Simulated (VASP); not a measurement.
# TiSi2 (Fddd) in VASP: single point with r2SCAN

Aim: the single point of TiSi2 with r2SCAN.

Everything below comes from runs of VASP 6.6.1. Logs are shortened: lines on timing, memory, paths and dates and some standing lists are left out, and cuts for length are marked.

### Step 1. The cell of the first run

It takes space group Fddd (No. 70, orthorhombic). Conventional cell: a = 4.879 Å, b = 8.356 Å, c = 8.487 Å, α = 90.00°, β = 90.00°, γ = 90.00°. Ti (site symmetry 222) has 10 Si at 2.54 to 2.81 Å and 4 Ti at 3.22 Å within 3.4 Å. Si (site symmetry 2) has 5 Ti at 2.54 to 2.81 Å and 9 Si at 2.55 to 3.22 Å within 3.4 Å.

### Step 2. Single point, r2SCAN

File POSCAR:

```
TiSi2
1.0
    0.0000000000      4.2433377639      4.1779209226
    2.4396053985      0.0000000000      4.1779209226
    2.4396053985      4.2433377639      0.0000000000
Ti Si
2 4
Direct
    0.0000000000      0.0000000000      0.0000000000
    0.2500000000      0.2500000000      0.2500000000
    0.6678956265      0.6678956265      0.3321043735
    0.3321043735      0.3321043735      0.6678956265
    0.5821043735      0.5821043735      0.9178956265
    0.9178956265      0.9178956265      0.5821043735
```

File INCAR.step1:

```
SYSTEM = TiSi2
ALGO = Normal ; EDIFF = 1E-5
ENCUT = 550 ; GGA = PE
GGA_COMPAT = .FALSE. ; ISMEAR = 0
LASPH = .TRUE. ; LCHARG = .FALSE.
LREAL = .FALSE. ; LWAVE = .TRUE.
NBANDS = 29 ; NELM = 120
PREC = Accurate ; SIGMA = 0.1
```

File INCAR.step2:

```
SYSTEM = TiSi2
ALGO = Normal ; EDIFF = 1E-6
ENCUT = 550 ; GGA_COMPAT = .FALSE.
ISIF = 2 ; ISMEAR = 0
ISTART = 1 ; LASPH = .TRUE.
LCHARG = .FALSE. ; LMIXTAU = .TRUE.
LREAL = .FALSE. ; LWAVE = .FALSE.
METAGGA = R2SCAN ; NBANDS = 29
NELM = 120 ; PREC = Accurate
SIGMA = 0.1
```

File KPOINTS:

```
k-points
0
G
  6 6 6
  0 0 0
```

Potentials or basis: VASP PAW PBE potentials, release 64 (Ti_sv, Si).

Launch:

```
cat potpaw_PBE.64/Ti_sv/POTCAR potpaw_PBE.64/Si/POTCAR > POTCAR
cp INCAR.step1 INCAR
mpirun -np 1 vasp_std > vasp.out
cp INCAR.step2 INCAR
mpirun -np 1 vasp_std > vasp.out
```

OUTCAR:

```text
SYSTEM = TiSi2
   EDIFF = 1E-6
   ENCUT = 550
   ISIF = 2
   ISMEAR = 0
   ISTART = 1
   LASPH = .TRUE.
   LREAL = .FALSE.
   METAGGA = R2SCAN
   NELM = 120
   PREC = Accurate

 ion  position               nearest neighbor table
   1  0.000  0.000  0.000-   5 2.54   5 2.54   6 2.54   6 2.54   4 2.78   3 2.78   3 2.81   3 2.81
                             4 2.81   4 2.81
   2  0.250  0.250  0.250-   4 2.54   4 2.54   3 2.54   3 2.54   6 2.78   5 2.78   6 2.81   5 2.81
                             5 2.81   6 2.81
   3  0.668  0.668  0.332-   2 2.54   2 2.54   5 2.55   5 2.55   1 2.78   4 2.80   4 2.80   4 2.81
                             1 2.81   1 2.81
   4  0.332  0.332  0.668-   2 2.54   2 2.54   6 2.55   6 2.55   1 2.78   3 2.80   3 2.80   3 2.81
                             1 2.81   1 2.81
   5  0.582  0.582  0.918-   1 2.54   1 2.54   3 2.55   3 2.55   2 2.78   6 2.80   6 2.80   6 2.81
                             2 2.81   2 2.81
   6  0.918  0.918  0.582-   1 2.54   1 2.54   4 2.55   4 2.55   2 2.78   5 2.80   5 2.80   5 2.81
                             2 2.81   2 2.81

  LATTYP: Found a face centered orthorhombic cell.
 ALAT       =     4.8792107970
 B/A-ratio  =     1.7125396284
 C/A-ratio  =     1.7393541458

  Lattice vectors:

 A1 = (  -0.0000000000,   4.2433377639,   4.1779209226)
 A2 = (  -2.4396053985,   4.2433377639,   0.0000000000)
 A3 = (  -2.4396053985,   0.0000000000,   4.1779209226)

Analysis of symmetry for initial positions (statically):
=====================================================================
 Subroutine PRICEL returns:
 Original cell was already a primitive cell.

 Routine SETGRP: Setting up the symmetry group for a
 face centered orthorhombic supercell.

 Subroutine GETGRP returns: Found  8 space group operations
 (whereof  4 operations were pure point group operations)
 out of a pool of  8 trial point group operations.

The static configuration has the point symmetry D_2 .
 The point group associated with its full space group is D_2h.

Analysis of symmetry for dynamics (positions and initial velocities):
=====================================================================
 Subroutine PRICEL returns:
 Original cell was already a primitive cell.

 Routine SETGRP: Setting up the symmetry group for a
 face centered orthorhombic supercell.

 Subroutine GETGRP returns: Found  8 space group operations
 (whereof  4 operations were pure point group operations)
 out of a pool of  8 trial point group operations.

The dynamic configuration has the point symmetry D_2 .
 The point group associated with its full space group is D_2h.

 Subroutine INISYM returns: Found  8 space group operations
 (whereof  4 operations are pure point group operations),
 and found     1 'primitive' translations

----------------------------------------------------------------------------------------

                                     Primitive cell

  volume of cell :      86.5003

  direct lattice vectors                    reciprocal lattice vectors
     0.000000000  4.243337764  4.177920923    -0.204951178  0.117831770  0.119676751
     2.439605398  0.000000000  4.177920923     0.204951178 -0.117831770  0.119676751
     2.439605398  4.243337764  0.000000000     0.204951178  0.117831770 -0.119676751

  length of vectors
     5.954908783  4.838046893  4.894649107     0.264975161  0.264975161  0.264975161

  position of ions in fractional coordinates (direct lattice)
     0.000000000  0.000000000  0.000000000
     0.250000000  0.250000000  0.250000000
     0.667895626  0.667895626  0.332104374
     0.332104374  0.332104374  0.667895626
     0.582104374  0.582104374  0.917895626
     0.917895626  0.917895626  0.582104374

  ion indices of the primitive-cell ions
   primitive index   ion index
                 1           1
                 2           2
                 3           3
                 4           4
                 5           5
                 6           6

----------------------------------------------------------------------------------------

 KPOINTS: k-points

Automatic generation of k-mesh.
 Grid dimensions read from file:
 generate k-points for:    6    6    6

 Generating k-lattice:

  Cartesian coordinates                     Fractional coordinates (reciprocal lattice)
    -0.034158530  0.019638628  0.019946125     0.166666667 -0.000000000 -0.000000000
     0.034158530 -0.019638628  0.019946125     0.000000000  0.166666667  0.000000000
     0.034158530  0.019638628 -0.019946125     0.000000000  0.000000000  0.166666667

  Length of vectors
     0.044162527  0.044162527  0.044162527

  Shift w.r.t. Gamma in fractional coordinates (k-lattice)
     0.000000000  0.000000000  0.000000000

 Subroutine IBZKPT returns following result:
 ===========================================

 Found     46 irreducible k-points:

 Following reciprocal coordinates:
            Coordinates               Weight
  0.000000  0.000000  0.000000      1.000000
  0.166667  0.000000 -0.000000      8.000000
  0.333333 -0.000000 -0.000000      8.000000
  0.500000 -0.000000 -0.000000      4.000000
  0.166667  0.166667  0.000000      2.000000
  0.333333  0.166667 -0.000000      8.000000
[... 16 lines left out ...]
 -0.166667  0.166667  0.166667      8.000000
  0.500000  0.333333  0.166667      4.000000
 [... further k-points ...]
   k-points           NKPTS =     46   k-points in BZ     NKDIM =     46   number of bands    NBANDS=     29
   number of dos      NEDOS =    301   number of ions     NIONS =      6
   total plane-waves  NPLWV =  76800
   dimension x,y,z NGX =    48 NGY =   40 NGZ =   40
   dimension x,y,z NGXF=    96 NGYF=   80 NGZF=   80
   ions per type =               2   4
   NGX,Y,Z   is equivalent  to a cutoff of  13.40, 13.74, 13.59 a.u.
   NGXF,Y,Z  is equivalent  to a cutoff of  26.80, 27.49, 27.17 a.u.
 SYSTEM =  TiSi2
   PREC   = accura    normal or accurate (medium, high low for compatibility)
   ISTART =      1    job   : 0-new  1-cont  2-samecut
   ICHARG =      0    charge: 1-file 2-atom 10-const
   ISPIN  =      1    spin polarized calculation?
   LNONCOLLINEAR =      F non collinear calculations
   LSORBIT =      F    spin-orbit coupling
   LASPH  =      T    aspherical Exc in radial PAW
   ENCUT  =  550.0 eV  40.42 Ry    6.36 a.u.  11.39  9.25  9.36*2*pi/ulx,y,z
   NELM   =    120;   NELMIN=  2; NELMDL=  0     # of ELM steps
   EDIFF  = 0.1E-05   stopping-criterion for ELM
   LREAL  =      F    real-space projection
[... 7 lines left out ...]
   TEBEG  =    0.0;   TEEND  =   0.0 temperature during run
   PSTRESS=    0.0 pullay stress
   NELECT =      40.0000    total number of electrons
   NUPDOWN=      -1.0000    fix difference up-down
   EMIN   =  10.00;   EMAX   =-10.00  energy-range for DOS
   EFERMI =   0.00;   METHOD = LEGACY
   ISMEAR =     0;   SIGMA  =   0.10  broadening in eV -4-tet -1-fermi 0-gaus
   EFERMI_NEDOS =   21; number of points for ismear=-14 and -15
   IALGO  =     38    algorithm
   IMIX   =      4    mixing-type and parameters
     AMIX     =   0.40;   BMIX     =  1.00
     AMIX_MAG =   1.60;   BMIX_MAG =  1.00
  volume/ion in A,a.u.               =      14.42        97.29
  Fermi-wavevector in a.u.,A,eV,Ry     =   1.265967  2.392331 21.805680  1.602672
  Thomas-Fermi vector in A             =   2.399192
   LORBIT       =      0    0 simple, 1 ext, 2 COOP (PROOUT), +10 PAW based schemes
   METAGGA = R2SCAN    functional components
   LHFCALC =     F    Hartree Fock is set to
   AEXX    =    0.0000 exact exchange contribution
   IVDW    =     0    specifies the selected vdW correction
   LEPSILON=     F    determine dielectric tensor
   LRPA    =     F    only Hartree local field effects (RPA)
 non-spin polarized calculation
 Gauss-broadening in eV      SIGMA  =   0.10
  energy-cutoff  :      550.00
  volume of cell :       86.50
 maximum number of plane-waves:      2571
 NGX is ok and might be reduce to    48
   NGX = 23   NGY = 19   NGZ = 19

 number of electron      40.0000001 magnetization

 Free energy of the ion-electron system (eV)
  ---------------------------------------------------
  ext. energy  EPLUGINS =         0.00000000
  ---------------------------------------------------
  free energy    TOTEN  =       -64.08861778 eV

  energy without entropy =      -64.08028267  energy(sigma->0) =      -64.08445022

 E-fermi :   9.9244     XC(G=0): -12.4174

 val. band max:        9.9172296685   @ k =  -0.1667   0.1667   0.3333
 cond. band min:       9.9289901274   @ k =  -0.1667   0.1667   0.1667
 fundamental gap:      0.0117604590
 Fermi energy:         9.9244086062

 k-point     1 :       0.0000    0.0000    0.0000
  band No.  band energies     occupation
      1     -48.8644      2.00000
      2     -48.8368      2.00000
      3     -24.1859      2.00000
      4     -24.1822      2.00000
      5     -24.1169      2.00000
      6     -24.1015      2.00000
[... 21 lines left out ...]
     28      13.6428      0.00000
     29      13.8215      0.00000

 k-point     2 :       0.1667    0.0000   -0.0000
  band No.  band energies     occupation
      1     -48.8630      2.00000
      2     -48.8382      2.00000
      3     -24.1874      2.00000
      4     -24.1794      2.00000
      5     -24.1219      2.00000
      6     -24.1007      2.00000
[... 21 lines left out ...]
     28      13.8492      0.00000
     29      14.0307      0.00000

 k-point     3 :       0.3333   -0.0000   -0.0000
  band No.  band energies     occupation
      1     -48.8596      2.00000
      2     -48.8415      2.00000
      3     -24.1926      2.00000
      4     -24.1704      2.00000
      5     -24.1358      2.00000
      6     -24.0958      2.00000
[... 638 lines left out ...]
      5     -24.1196      2.00000
      6     -24.1080      2.00000
[... 21 lines left out ...]
     28      14.2545      0.00000
     29      14.9507      0.00000

 k-point    24 :       0.5000    0.3333    0.1667
  band No.  band energies     occupation
      1     -48.8565      2.00000
      2     -48.8446      2.00000
      3     -24.1913      2.00000
      4     -24.1599      2.00000
      5     -24.1422      2.00000
      6     -24.0987      2.00000
[... 21 lines left out ...]
     28      13.9414      0.00000
     29      14.2859      0.00000

 [... further k-points ...]

------------------------ aborting loop because EDIFF is reached ----------------------------------------

  FORCE on cell =-STRESS in cart. coord.  units (eV):
  Direction    XX          YY          ZZ          XY          YZ          ZX
  --------------------------------------------------------------------------------------
  -------------------------------------------------------------------------------------
  Total       -3.0127117     -0.6518174     -2.1607238      0.0000000      0.0000000      0.0000000
  in kB      -55.8021271    -12.0731099    -40.0214158      0.0000000      0.0000000      0.0000000
  external PRESSURE =     -35.9655509 kB  Pullay stress =       0.0000000 kB

 VOLUME and BASIS-vectors are now :
 -----------------------------------------------------------------------------
  energy-cutoff  :      550.00
  volume of cell :       86.50
      direct lattice vectors                 reciprocal lattice vectors
     0.000000000  4.243337764  4.177920923    -0.204951178  0.117831770  0.119676751
     2.439605398  0.000000000  4.177920923     0.204951178 -0.117831770  0.119676751
     2.439605398  4.243337764  0.000000000     0.204951178  0.117831770 -0.119676751

 POSITION                                       TOTAL-FORCE (eV/Angst)
 -----------------------------------------------------------------------------------
      0.00000      0.00000      0.00000         0.000000      0.000000      0.000000
      1.21980      2.12167      2.08896        -0.000000     -0.000000      0.000000
      2.43961      4.24334      5.58083        -0.000000     -0.000000     -0.195711
      2.43961      4.24334      2.77501        -0.000000     -0.000000      0.195711
      3.65941      6.36501      4.86397         0.000000      0.000000      0.195711
      3.65941      6.36501      7.66979         0.000000      0.000000     -0.195711
 -----------------------------------------------------------------------------------
    total drift:                               -0.000000      0.000000     -0.000000

  FREE ENERGIE OF THE ION-ELECTRON SYSTEM (eV)
  ---------------------------------------------------
  free  energy   TOTEN  =       -64.0886177763 eV

  energy  without entropy=      -64.0802826712  energy(sigma->0) =      -64.08445022
```

Run time: 12 min. Hardware: 1 thread of Intel Xeon 8259CL, shared host; peak memory 0.36 GiB.

What came out:

```
Free energy            : -64.0886 eV
Pressure               : -3.6 GPa
Largest force          : 0.196 eV/Å
Band gap on the k mesh : zero (bands 20 and 21 overlap by 1.81 eV)
```

Forces on the atoms (eV/Å):
```
Ti   0.000  0.000  0.000
Ti   0.000  0.000  0.000
Si   0.000  0.000 -0.196
Si   0.000  0.000  0.196
Si   0.000  0.000  0.196
Si   0.000  0.000 -0.196
```

Caveat: the cell stands under tension; the PAW data sets were made with another functional, which shifts forces and pressure a little.
